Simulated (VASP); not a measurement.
# Si26SbC27 (a cell with a defect) in VASP: single point with PBE

Aim: the single point of Si26SbC27 (a cell with a defect) with PBE.

Program: VASP 6.6.1. These are calculated values, not measurements. Logs are shortened: lines on timing, memory, paths and dates and some standing lists are left out, and cuts for length are marked.

## (1) The cell of the first run

The cell holds a defect, 54 atoms: a = 9.245 Å, b = 9.245 Å, c = 9.245 Å, α = 60.00°, β = 60.00°, γ = 60.00°.

## (2) Single point, PBE

Contents of INCAR:

```
SYSTEM = Si26SbC27
PREC = Accurate
ENCUT = 520
EDIFF = 1E-6
ISMEAR = -1
SIGMA = 0.01
LREAL = Auto
LASPH = .True.
NELM = 100
ALGO = Normal
ISIF = 2
LWAVE = .False.
LCHARG = .False.
GGA = PE
NELECT = 216.0
NBANDS = 142
```

Contents of KPOINTS:

```
Automatic mesh
0
Gamma
  3 3 3
  0 0 0
```

Contents of POSCAR:

```
Si26SbC27
1.0
    0.0000000000      6.5370000000      6.5370000000
    6.5370000000      0.0000000000      6.5370000000
    6.5370000000      6.5370000000      0.0000000000
Sb Si C
1 26 27
Direct
    0.0000000000      0.0000000000      0.0000000000
   -0.0004823835     -0.0004823835      0.3386545851
   -0.0004823835     -0.0004823835      0.6623101819
   -0.0004823835      0.3386545851     -0.0004823835
   -0.0005284414      0.3335094805      0.3335094805
   -0.0004823835      0.3386545851      0.6623101819
   -0.0004823835      0.6623101819     -0.0004823835
   -0.0004823835      0.6623101819      0.3386545851
   -0.0002927772      0.6667642591      0.6667642591
    0.3386545851     -0.0004823835     -0.0004823835
    0.3335094805     -0.0005284414      0.3335094805
    0.3386545851     -0.0004823835      0.6623101819
    0.3335094805      0.3335094805     -0.0005284414
    0.3335094805      0.3335094805      0.3335094805
    0.3336751294      0.3336751294      0.6663248706
    0.3386545851      0.6623101819     -0.0004823835
    0.3336751294      0.6663248706      0.3336751294
    0.3336751294      0.6663248706      0.6663248706
    0.6623101819     -0.0004823835     -0.0004823835
    0.6623101819     -0.0004823835      0.3386545851
    0.6667642591     -0.0002927772      0.6667642591
    0.6623101819      0.3386545851     -0.0004823835
    0.6663248706      0.3336751294      0.3336751294
    0.6663248706      0.3336751294      0.6663248706
    0.6667642591      0.6667642591     -0.0002927772
    0.6663248706      0.6663248706      0.3336751294
    0.6667642591      0.6667642591      0.6667642591
    0.0906100113      0.0906100113      0.0906100113
    0.0838954577      0.0838954577      0.4161045423
    0.0906100113      0.0906100113      0.7281699660
    0.0838954577      0.4161045423      0.0838954577
    0.0838954577      0.4161045423      0.4161045423
    0.0833875387      0.4164085996      0.7501019308
    0.0906100113      0.7281699660      0.0906100113
    0.0833875387      0.7501019308      0.4164085996
    0.0833875387      0.7501019308      0.7501019308
    0.4161045423      0.0838954577      0.0838954577
    0.4161045423      0.0838954577      0.4161045423
    0.4164085996      0.0833875387      0.7501019308
    0.4161045423      0.4161045423      0.0838954577
    0.4166541272      0.4166541272      0.4166541272
    0.4166541272      0.4166541272      0.7500376183
    0.4164085996      0.7501019308      0.0833875387
    0.4166541272      0.7500376183      0.4166541272
    0.4164085996      0.7501019308      0.7501019308
    0.7281699660      0.0906100113      0.0906100113
    0.7501019308      0.0833875387      0.4164085996
    0.7501019308      0.0833875387      0.7501019308
    0.7501019308      0.4164085996      0.0833875387
    0.7500376183      0.4166541272      0.4166541272
    0.7501019308      0.4164085996      0.7501019308
    0.7501019308      0.7501019308      0.0833875387
    0.7501019308      0.7501019308      0.4164085996
    0.7500000000      0.7500000000      0.7500000000
```

Potentials or basis: VASP PAW PBE potentials, release 64 (Sb, Si, C).

Started as:

```
> cat potpaw_PBE.64/Sb/POTCAR potpaw_PBE.64/Si/POTCAR potpaw_PBE.64/C/POTCAR > POTCAR
> mpirun -np 1 vasp_std > vasp.out
```

OUTCAR:

```text
SYSTEM = Si26SbC27
   PREC = Accurate
   ENCUT = 520
   EDIFF = 1E-6
   ISMEAR = -1
   LREAL = Auto
   LASPH = .True.
   NELM = 100
   ISIF = 2
   GGA = PE
   NELECT = 216.0

 ion  position               nearest neighbor table
   1  0.000  0.000  0.000-  28 2.05  30 2.05  34 2.05  46 2.05   2 3.13  10 3.13  12 3.13  16 3.13
                            20 3.13  22 3.13   3 3.13   4 3.13   6 3.13   8 3.13   7 3.13  19 3.13
   2  1.000  1.000  0.339-  29 1.86  28 1.88  35 1.88  47 1.88   3 2.99   9 3.05  21 3.05  11 3.06
                             5 3.06  17 3.09  23 3.09   8 3.12  20 3.12   1 3.13  10 3.14   4 3.14
   3  1.000  1.000  0.662-  29 1.86  30 1.88  36 1.88  48 1.88   2 2.99   9 3.05  21 3.05  11 3.06
                             5 3.06  18 3.09  24 3.09   7 3.12  19 3.12   1 3.13   6 3.14  12 3.14
   4  1.000  0.339  1.000-  31 1.86  28 1.88  33 1.88  49 1.88   7 2.99   9 3.05  25 3.05  13 3.06
                             5 3.06  23 3.09  15 3.09   6 3.12  22 3.12   1 3.13  10 3.14   2 3.14
   5  0.999  0.334  0.334-  50 1.88  32 1.88  29 1.88  31 1.88   6 3.06   8 3.06   7 3.06   3 3.06
                             4 3.06   2 3.06  24 3.08  26 3.08  23 3.08  13 3.09  14 3.09  11 3.09
   6  1.000  0.339  0.662-  32 1.86  30 1.88  33 1.88  51 1.88   8 2.99  27 3.05   9 3.05   5 3.06
                            14 3.06  24 3.09  15 3.09   4 3.12  22 3.12   1 3.13  12 3.14   3 3.14
   7  1.000  0.662  1.000-  31 1.86  34 1.88  52 1.88  36 1.88   4 2.99   9 3.05  25 3.05  13 3.06
                             5 3.06  18 3.09  26 3.09   3 3.12  19 3.12   1 3.13   8 3.14  16 3.14
   8  1.000  0.662  0.339-  32 1.86  34 1.88  35 1.88  53 1.88   6 2.99  27 3.05   9 3.05   5 3.06
                            14 3.06  26 3.09  17 3.09   2 3.12  20 3.12   1 3.13   7 3.14  16 3.14
   9  1.000  0.667  0.667-  54 1.88  36 1.89  33 1.89  35 1.89   3 3.05   7 3.05   4 3.05   2 3.05
[... 62 lines left out ...]
  53  0.750  0.750  0.416-   8 1.88  20 1.88  26 1.89  27 1.89
  54  0.750  0.750  0.750-  27 1.88  21 1.88   9 1.88  25 1.88

  LATTYP: Found a face centered cubic cell.
 ALAT       =    13.0740000000

  Lattice vectors:

 A1 = (   0.0000000000,   6.5370000000,   6.5370000000)
 A2 = (   6.5370000000,   0.0000000000,   6.5370000000)
 A3 = (   6.5370000000,   6.5370000000,   0.0000000000)

Analysis of symmetry for initial positions (statically):
=====================================================================
 Subroutine PRICEL returns:
 Original cell was already a primitive cell.

 Routine SETGRP: Setting up the symmetry group for a
 face centered cubic supercell.

 Subroutine GETGRP returns: Found 24 space group operations
 (whereof 24 operations were pure point group operations)
 out of a pool of 48 trial point group operations.

The static configuration has the point symmetry T_d .

Analysis of symmetry for dynamics (positions and initial velocities):
=====================================================================
 Subroutine PRICEL returns:
 Original cell was already a primitive cell.

 Routine SETGRP: Setting up the symmetry group for a
[... 206 lines left out ...]
   IALGO  =     38    algorithm
   IMIX   =      4    mixing-type and parameters
     AMIX     =   0.40;   BMIX     =  1.00
     AMIX_MAG =   1.60;   BMIX_MAG =  1.00
  volume/ion in A,a.u.               =      10.35        69.82
  Fermi-wavevector in a.u.,A,eV,Ry     =   1.192626  2.253736 19.352338  1.422357
  Thomas-Fermi vector in A             =   2.328660
   LORBIT       =      0    0 simple, 1 ext, 2 COOP (PROOUT), +10 PAW based schemes
   GGA     = PE    functional components
   LHFCALC =     F    Hartree Fock is set to
   AEXX    =    0.0000 exact exchange contribution
   IVDW    =     0    specifies the selected vdW correction
   LEPSILON=     F    determine dielectric tensor
   LRPA    =     F    only Hartree local field effects (RPA)
 non-spin polarized calculation
  energy-cutoff  :      520.00
  volume of cell :      558.68
 maximum number of plane-waves:     15070
 NGX is ok and might be reduce to    70

 number of electron     216.0000000 magnetization

 Free energy of the ion-electron system (eV)
  ---------------------------------------------------
  ext. energy  EPLUGINS =         0.00000000
  ---------------------------------------------------
  free energy    TOTEN  =      -410.96599596 eV

  energy without entropy =     -410.96599596  energy(sigma->0) =     -410.96599596

 E-fermi :   8.6120     XC(G=0): -11.3922

 val. band max:        8.3236812371   @ k =   0.0000   0.0000   0.0000
 cond. band min:       9.8112128819   @ k =   0.3333   0.3333   0.0000
 fundamental gap:      1.4875316447
 Fermi energy:         8.6119996852

 k-point     1 :       0.0000    0.0000    0.0000
  band No.  band energies     occupation
      1      -7.2360      2.00000
      2      -5.5708      2.00000
      3      -5.1240      2.00000
      4      -5.1240      2.00000
      5      -5.1240      2.00000
      6      -5.0164      2.00000
[... 481 lines left out ...]
    119      13.2847      0.00000
    120      13.3454      0.00000
 [bands above 120 left out]

------------------------ aborting loop because EDIFF is reached ----------------------------------------

  FORCE on cell =-STRESS in cart. coord.  units (eV):
  Direction    XX          YY          ZZ          XY          YZ          ZX
  --------------------------------------------------------------------------------------
  -------------------------------------------------------------------------------------
  Total       12.6069760     12.6069760     12.6069760      0.0000000      0.0000000      0.0000000
  in kB       36.1539754     36.1539754     36.1539754      0.0000000      0.0000000      0.0000000
  external PRESSURE =      36.1539754 kB  Pullay stress =       0.0000000 kB

 VOLUME and BASIS-vectors are now :
 -----------------------------------------------------------------------------
  energy-cutoff  :      520.00
  volume of cell :      558.68
      direct lattice vectors                 reciprocal lattice vectors
     0.000000000  6.537000000  6.537000000    -0.076487685  0.076487685  0.076487685
     6.537000000  0.000000000  6.537000000     0.076487685 -0.076487685  0.076487685
     6.537000000  6.537000000  0.000000000     0.076487685  0.076487685 -0.076487685

 POSITION                                       TOTAL-FORCE (eV/Angst)
 -----------------------------------------------------------------------------------
      0.00000      0.00000      0.00000         0.000000      0.000000      0.000000
      8.74763      8.74763     13.06769        -0.005605     -0.005605      0.013564
     10.86337     10.86337     13.06769         0.005605      0.005605      0.013564
      8.74763     13.06769      8.74763        -0.005605      0.013564     -0.005605
      4.36030      8.71370      8.71370         0.008694     -0.008694     -0.008694
      6.54331     10.86337      8.74763        -0.013564      0.005605     -0.005605
[... 46 lines left out ...]
      7.62548      7.62548      9.80683         0.000143      0.000143      0.003915
      9.80550      9.80550      9.80550         0.000000      0.000000      0.000000
 -----------------------------------------------------------------------------------
    total drift:                                0.000002      0.000002      0.000002

  FREE ENERGIE OF THE ION-ELECTRON SYSTEM (eV)
  ---------------------------------------------------
  free  energy   TOTEN  =      -410.9659959643 eV

  energy  without entropy=     -410.9659959643  energy(sigma->0) =     -410.96599596
```

Run time: 9.8 min. Hardware: 1 thread of Intel Xeon Platinum 8488C (Sapphire Rapids), shared host; peak memory 0.79 GiB.

Results:

```
Free energy   : -410.9660 eV
Largest force : 0.138 eV/Å
```

Forces on the atoms (eV/Å):
```
Sb   0.000  0.000  0.000
Si  -0.006 -0.006  0.014
Si   0.006  0.006  0.014
Si  -0.006  0.014 -0.006
Si   0.009 -0.009 -0.009
Si  -0.014  0.006 -0.006
Si   0.006  0.014  0.006
Si  -0.014 -0.006  0.006
Si   0.002 -0.002 -0.002
Si   0.014 -0.006 -0.006
Si  -0.009  0.009 -0.009
Si   0.006 -0.014 -0.006
Si  -0.009 -0.009  0.009
Si   0.009  0.009  0.009
Si   0.000  0.000  0.002
Si   0.006 -0.006 -0.014
Si   0.000  0.002  0.000
Si  -0.002  0.000  0.000
Si   0.014  0.006  0.006
Si  -0.006 -0.014  0.006
Si  -0.002  0.002 -0.002
Si  -0.006  0.006 -0.014
Si   0.002  0.000  0.000
Si   0.000 -0.002  0.000
Si  -0.002 -0.002  0.002
Si   0.000  0.000 -0.002
Si   0.002  0.002  0.002
C    0.080  0.080  0.080
C    0.000  0.000 -0.006
C   -0.080 -0.080  0.080
C    0.000 -0.006  0.000
C    0.006  0.000  0.000
C    0.000  0.000 -0.004
C   -0.080  0.080 -0.080
C    0.000 -0.004  0.000
C    0.004  0.000  0.000
C   -0.006  0.000  0.000
C    0.000  0.006  0.000
C    0.000  0.000 -0.004
C    0.000  0.000  0.006
C   -0.004 -0.004 -0.004
C    0.004  0.004 -0.004
C    0.000 -0.004  0.000
C    0.004 -0.004  0.004
C    0.004  0.000  0.000
C    0.080 -0.080 -0.080
C   -0.004  0.000  0.000
C    0.000  0.004  0.000
C   -0.004  0.000  0.000
C   -0.004  0.004  0.004
C    0.000  0.004  0.000
C    0.000  0.000  0.004
C    0.000  0.000  0.004
C    0.000  0.000  0.000
```

Levels at points of the mesh, in eV from the Fermi level:
```csv
k point,band 106,band 107,band 108,band 109,band 110,band 111
"(0.00, 0.00, 0.00)",-0.29,-0.29,-0.29,2.26,2.33,2.33
```

Caveat: the cell carries a net charge on a neutralising background, which shifts energy and pressure; the cell is charged against a uniform background, so pressure and absolute levels hang on convention; spin-orbit coupling is left out, which moves the levels of the heavy elements.
